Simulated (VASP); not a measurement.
# AlN in VASP: settings compared, part 2 of 2

VASP 6.6.1. The steps go on from the part before.

## 3. Single point, r2SCAN

POSCAR reads:

```
AlN
1.0
    0.0000000000      2.1848997670      2.1848997670
    2.1848997670      0.0000000000      2.1848997670
    2.1848997670      2.1848997670      0.0000000000
Al N
1 1
Direct
    0.0000000000      0.0000000000      0.0000000000
    0.2500000000      0.2500000000      0.2500000000
```

INCAR.step1 reads:

```
SYSTEM = AlN
  PREC = Accurate
  ENCUT = 660
  ISMEAR = 0
  SIGMA = 0.01
  LREAL = .FALSE.
  LASPH = .TRUE.
  NELM = 120
  NBANDS = 11
  GGA = PE
  ALGO = Normal
  EDIFF = 1E-5
  LWAVE = .TRUE.
  LCHARG = .FALSE.
  GGA_COMPAT = .FALSE.
```

INCAR.step2 reads:

```
SYSTEM = AlN
  PREC = Accurate
  ENCUT = 660
  EDIFF = 1E-6
  ISMEAR = 0
  SIGMA = 0.01
  LREAL = .FALSE.
  LASPH = .TRUE.
  NELM = 120
  ALGO = Normal
  ISIF = 2
  LWAVE = .FALSE.
  LCHARG = .TRUE.
  METAGGA = R2SCAN
  LMIXTAU = .TRUE.
  LELF = .TRUE.
  LVHAR = .TRUE.
  NBANDS = 11
  ISTART = 1
  GGA_COMPAT = .FALSE.
```

KPOINTS reads:

```
Automatic mesh
0
G
  8 8 8
  0 0 0
```

Potentials or basis: VASP PAW PBE potentials, release 64 (Al, N).

Run with:

```console
$ cat potpaw_PBE.64/Al/POTCAR potpaw_PBE.64/N/POTCAR > POTCAR
$ cp INCAR.step1 INCAR
$ mpirun -np 1 vasp_std > vasp.out
$ cp INCAR.step2 INCAR
$ mpirun -np 1 vasp_std > vasp.out
```

OUTCAR:

```text
SYSTEM = AlN
   PREC = Accurate
   ENCUT = 660
   EDIFF = 1E-6
   ISMEAR = 0
   LREAL = .FALSE.
   LASPH = .TRUE.
   NELM = 120
   ISIF = 2
   METAGGA = R2SCAN
   ISTART = 1

 ion  position               nearest neighbor table
   1  0.000  0.000  0.000-   2 1.89   2 1.89   2 1.89   2 1.89
   2  0.250  0.250  0.250-   1 1.89   1 1.89   1 1.89   1 1.89

  LATTYP: Found a face centered cubic cell.
 ALAT       =     4.3697995340

  Lattice vectors:

 A1 = (   0.0000000000,   2.1848997670,   2.1848997670)
 A2 = (   2.1848997670,   0.0000000000,   2.1848997670)
 A3 = (   2.1848997670,   2.1848997670,   0.0000000000)

Analysis of symmetry for initial positions (statically):
=====================================================================
 Subroutine PRICEL returns:
 Original cell was already a primitive cell.

 Routine SETGRP: Setting up the symmetry group for a
 face centered cubic supercell.

 Subroutine GETGRP returns: Found 24 space group operations
 (whereof 24 operations were pure point group operations)
 out of a pool of 48 trial point group operations.

The static configuration has the point symmetry T_d .

Analysis of symmetry for dynamics (positions and initial velocities):
=====================================================================
 Subroutine PRICEL returns:
 Original cell was already a primitive cell.

 Routine SETGRP: Setting up the symmetry group for a
 face centered cubic supercell.

 Subroutine GETGRP returns: Found 24 space group operations
 (whereof 24 operations were pure point group operations)
 out of a pool of 48 trial point group operations.

The dynamic configuration has the point symmetry T_d .

 Subroutine INISYM returns: Found 24 space group operations
 (whereof 24 operations are pure point group operations),
 and found     1 'primitive' translations

----------------------------------------------------------------------------------------

[... 119 lines left out ...]
   AEXX    =    0.0000 exact exchange contribution
   IVDW    =     0    specifies the selected vdW correction
   LEPSILON=     F    determine dielectric tensor
   LRPA    =     F    only Hartree local field effects (RPA)
 non-spin polarized calculation
 Gauss-broadening in eV      SIGMA  =   0.01
  energy-cutoff  :      660.00
  volume of cell :       20.86
 maximum number of plane-waves:       821
 NGX is ok and might be reduce to    28

 number of electron       7.9999999 magnetization

 Free energy of the ion-electron system (eV)
  ---------------------------------------------------
  ext. energy  EPLUGINS =         0.00000000
  ---------------------------------------------------
  free energy    TOTEN  =       -19.17872402 eV

  energy without entropy =      -19.17872402  energy(sigma->0) =      -19.17872402

 E-fermi :   5.8328     XC(G=0): -11.4128

 val. band max:        5.6816685516   @ k =   0.0000   0.0000   0.0000
 cond. band min:       9.6150369105   @ k =   0.5000   0.5000   0.0000
 fundamental gap:      3.9333683589
 Fermi energy:         5.8327887654

 k-point     1 :       0.0000    0.0000    0.0000
  band No.  band energies     occupation
      1     -10.0535      2.00000
      2       5.6817      2.00000
      3       5.6817      2.00000
      4       5.6817      2.00000
      5      10.5621      0.00000
      6      19.1902      0.00000
      7      19.1902      0.00000
      8      19.1902      0.00000
      9      24.2051      0.00000
     10      24.2051      0.00000
     11      25.9139      0.00000
[... 309 lines left out ...]
 k-point    24 :      -0.3750    0.2500    0.1250
  band No.  band energies     occupation
      1      -7.7283      2.00000
      2       0.5167      2.00000
      3       3.4448      2.00000
      4       4.5595      2.00000
      5      13.5190      0.00000
      6      15.7922      0.00000
      7      18.8574      0.00000
      8      19.2995      0.00000
      9      24.0112      0.00000
     10      25.6206      0.00000
     11      29.0568      0.00000

 [... further k-points ...]

------------------------ aborting loop because EDIFF is reached ----------------------------------------

  FORCE on cell =-STRESS in cart. coord.  units (eV):
  Direction    XX          YY          ZZ          XY          YZ          ZX
  --------------------------------------------------------------------------------------
  -------------------------------------------------------------------------------------
  Total       -0.0471286     -0.0471286     -0.0471286      0.0000000      0.0000000      0.0000000
  in kB       -3.6196845     -3.6196845     -3.6196845      0.0000000      0.0000000      0.0000000
  external PRESSURE =      -3.6196845 kB  Pullay stress =       0.0000000 kB

 VOLUME and BASIS-vectors are now :
 -----------------------------------------------------------------------------
  energy-cutoff  :      660.00
  volume of cell :       20.86
      direct lattice vectors                 reciprocal lattice vectors
     0.000000000  2.184899767  2.184899767    -0.228843450  0.228843450  0.228843450
     2.184899767  0.000000000  2.184899767     0.228843450 -0.228843450  0.228843450
     2.184899767  2.184899767  0.000000000     0.228843450  0.228843450 -0.228843450

 POSITION                                       TOTAL-FORCE (eV/Angst)
 -----------------------------------------------------------------------------------
      0.00000      0.00000      0.00000         0.000000      0.000000      0.000000
      1.09245      1.09245      1.09245        -0.000000     -0.000000     -0.000000
 -----------------------------------------------------------------------------------
    total drift:                                0.000000      0.000000      0.000000

  FREE ENERGIE OF THE ION-ELECTRON SYSTEM (eV)
  ---------------------------------------------------
  free  energy   TOTEN  =       -19.1787240211 eV

  energy  without entropy=      -19.1787240211  energy(sigma->0) =      -19.17872402
```

OSZICAR.step1:

```text
N       E                     dE             d eps       ncg     rms          rms(c)
DAV:   1     0.171876209445E+02    0.17188E+02   -0.45480E+03   638   0.759E+02
DAV:   2    -0.160315738540E+02   -0.33219E+02   -0.31298E+02   758   0.167E+02
DAV:   3    -0.172179975030E+02   -0.11864E+01   -0.11849E+01   810   0.304E+01
DAV:   4    -0.172244855456E+02   -0.64880E-02   -0.64874E-02   731   0.238E+00
DAV:   5    -0.172245651104E+02   -0.79565E-04   -0.79564E-04   801   0.264E-01    0.861E+00
DAV:   6    -0.148541639253E+02    0.23704E+01   -0.11907E+01   813   0.189E+01    0.280E+00
DAV:   7    -0.148509253497E+02    0.32386E-02   -0.16961E-01   740   0.320E+00    0.203E+00
DAV:   8    -0.148459234712E+02    0.50019E-02   -0.28107E-02   701   0.176E+00    0.575E-01
DAV:   9    -0.148445307219E+02    0.13927E-02   -0.37185E-03   775   0.408E-01    0.231E-01
DAV:  10    -0.148445734744E+02   -0.42752E-04   -0.55959E-04   713   0.158E-01    0.229E-02
DAV:  11    -0.148445802506E+02   -0.67763E-05   -0.26209E-05   755   0.348E-02
   1 F= -.14844580E+02 E0= -.14844580E+02  d E =-.295498E-24
```

It took 41 s on 1 thread of Intel Xeon (Emerald Rapids), shared host; peak memory 0.16 GiB.

What came out:

| Property | Result |
| --- | --- |
| Free energy | -19.1787 eV |
| Pressure | -0.4 GPa |
| Band gap on the k mesh | 3.93 eV (least direct gap 4.88 eV) |

Levels at points of the mesh, in eV from the valence-band top:
| k point | band 1 | band 2 | band 3 | band 4 | band 5 | band 6 | band 7 | band 8 | band 9 |
| --- | --- | --- | --- | --- | --- | --- | --- | --- | --- |
| (0.00, 0.00, 0.00) | -15.74 | 0.00 | 0.00 | 0.00 | 4.88 | 13.51 | 13.51 | 13.51 | 18.52 |
| (0.50, 0.00, 0.00) | -13.73 | -5.89 | -0.49 | -0.49 | 8.20 | 10.82 | 11.94 | 11.94 | 19.31 |
| (0.50, 0.50, 0.00) | -13.10 | -4.95 | -1.80 | -1.80 | 3.93 | 9.47 | 15.18 | 16.94 | 16.94 |

Caveat: the PAW data sets were made with another functional, which shifts forces and pressure a little.

## 4. Single point, r2SCAN (equal xy, yz and zx engineering shears of +0.5 %)

POSCAR reads:

```
AlN
1.0
    0.0109244988      2.1903620164      2.1903620164
    2.1903620164      0.0109244988      2.1903620164
    2.1903620164      2.1903620164      0.0109244988
Al N
1 1
Direct
    0.0003252567      0.0003252567      0.0003252567
    0.2496747433      0.2496747433      0.2496747433
```

INCAR.step1 reads:

```
PREC = Accurate
ENCUT = 660
ISMEAR = 0
SIGMA = 0.01
LREAL = F
LASPH = T
NELM = 120
NBANDS = 11
GGA = PE
ALGO = Normal
EDIFF = 1E-5
LWAVE = T
LCHARG = F
GGA_COMPAT = F
```

INCAR.step2 reads:

```
PREC = Accurate
ENCUT = 660
EDIFF = 1E-6
ISMEAR = 0
SIGMA = 0.01
LREAL = F
LASPH = T
NELM = 120
ALGO = Normal
ISIF = 2
LWAVE = F
LCHARG = F
METAGGA = R2SCAN
LMIXTAU = T
NBANDS = 11
ISTART = 1
GGA_COMPAT = F
```

KPOINTS reads:

```
Automatic mesh
0
Gamma
  8 8 8
```

Run with:

```console
$ cat potpaw_PBE.64/Al/POTCAR potpaw_PBE.64/N/POTCAR > POTCAR
$ cp INCAR.step1 INCAR
$ mpirun -np 1 vasp_std > vasp.out
$ cp INCAR.step2 INCAR
$ mpirun -np 1 vasp_std > vasp.out
```

Run time: 2.3 min. Hardware: 1 thread of Intel Xeon 8481C, shared host; peak memory 0.16 GiB.

The run converged. Its results:

- Free energy: -19.1778 eV
- Pressure: -0.3 GPa
- Band gap on the k mesh: 3.91 eV (least direct gap 4.86 eV)

Stress tensor (GPa, compression positive):
```
-0.35 -1.00 -1.00
-1.00 -0.35 -1.00
-1.00 -1.00 -0.35
```

Levels at points of the mesh, in eV from the valence-band top:
```tsv
k point	band 2	band 3	band 4	band 5	band 6	band 7
(0.00, 0.00, 0.00)	-0.07	0.00	0.00	4.86	13.35	13.55
(0.50, 0.00, 0.00)	-5.90	-0.54	-0.50	8.16	10.79	11.84
(0.50, 0.50, 0.00)	-4.97	-1.86	-1.79	3.91	9.45	15.16
(0.50, 0.50, 0.50)	-5.94	-0.47	-0.47	8.24	10.79	12.00
```

Caveat: the cell differs from its parent crystal (equal xy, yz and zx engineering shears of +0.5 %); the PAW data sets were made with another functional, which shifts forces and pressure a little. A k mesh can miss the band edges.

## 5. Single point, r2SCAN

This run uses another cell than the first one, of 10.27 Å³/atom.

POSCAR reads:

```
AlN
1.0
    0.0000000000      2.1739752682      2.1739752682
    2.1739752682      0.0000000000      2.1739752682
    2.1739752682      2.1739752682      0.0000000000
Al N
1 1
Direct
    0.0000000000      0.0000000000      0.0000000000
    0.2500000000      0.2500000000      0.2500000000
```

INCAR.step1 reads:

```
SYSTEM = AlN
ALGO = Normal
EDIFF = 1E-5
ENCUT = 660
GGA = PE
GGA_COMPAT = .False.
ISMEAR = 0
LASPH = .True.
LCHARG = .False.
LREAL = .False.
LWAVE = .True.
NBANDS = 11
NELM = 120
PREC = Accurate
SIGMA = 0.01
```

INCAR.step2 reads:

```
SYSTEM = AlN
ALGO = Normal
EDIFF = 1E-6
ENCUT = 660
GGA_COMPAT = .False.
ISIF = 2
ISMEAR = 0
ISTART = 1
LASPH = .True.
LCHARG = .False.
LMIXTAU = .True.
LREAL = .False.
LWAVE = .False.
METAGGA = R2SCAN
NBANDS = 11
NELM = 120
PREC = Accurate
SIGMA = 0.01
```

KPOINTS reads:

```
k-points
0
Gamma
  8 8 8
  0 0 0
```

Run with:

```console
$ cat potpaw_PBE.64/Al/POTCAR potpaw_PBE.64/N/POTCAR > POTCAR
$ cp INCAR.step1 INCAR
$ mpirun -np 1 vasp_std > vasp.out
$ cp INCAR.step2 INCAR
$ mpirun -np 1 vasp_std > vasp.out
```

Wall time 52 s (1 thread of Intel Xeon 8481C, shared host); peak memory 0.16 GiB.

It converged, with:

| Property | Result |
| --- | --- |
| Free energy | -19.1760 eV |
| Pressure | 2.9 GPa |
| Band gap on the k mesh | 3.94 eV (least direct gap 5.02 eV) |

Levels at points of the mesh, in eV from the valence-band top:
```tsv
k point	band 1	band 2	band 3	band 4	band 5	band 6	band 7	band 8
(0.00, 0.00, 0.00)	-15.82	0.00	0.00	0.00	5.02	13.66	13.66	13.66
(0.50, 0.00, 0.00)	-13.77	-5.95	-0.49	-0.49	8.34	10.93	12.03	12.03
(0.50, 0.50, 0.00)	-13.13	-4.99	-1.82	-1.82	3.94	9.57	15.40	17.13
```

Caveat: the PAW data sets were made with another functional, which shifts forces and pressure a little. A k mesh can miss the band edges.

## 6. Summary

```tsv
level	cell	cutoff (eV)	gap on the mesh (eV)	pressure (GPa)
revPBE	a = 3.090 Å, angles 60.0°, 2 atoms, atomic positions A	600	3.35	6.7
r2SCAN	a = 3.090 Å, angles 60.0°, 2 atoms, atomic positions A	660	3.93	-0.4
r2SCAN	a = 3.098 Å, angles 59.7°, 2 atoms, atomic positions B	660	3.91	-0.3
r2SCAN	a = 3.074 Å, angles 60.0°, 2 atoms, atomic positions A	660	3.94	2.9
```

Alike in all rows: task single point; potentials or basis VASP PAW PBE potentials, release 64 (Al, N); no spin polarisation; k mesh 8 × 8 × 8; smearing gaussian 0.01 eV.

Caveats: the PAW data sets were made with another functional, which shifts forces and pressure a little; the cell stands under pressure (at least some runs).

Absolute energies hang on the potentials; compare differences alone.
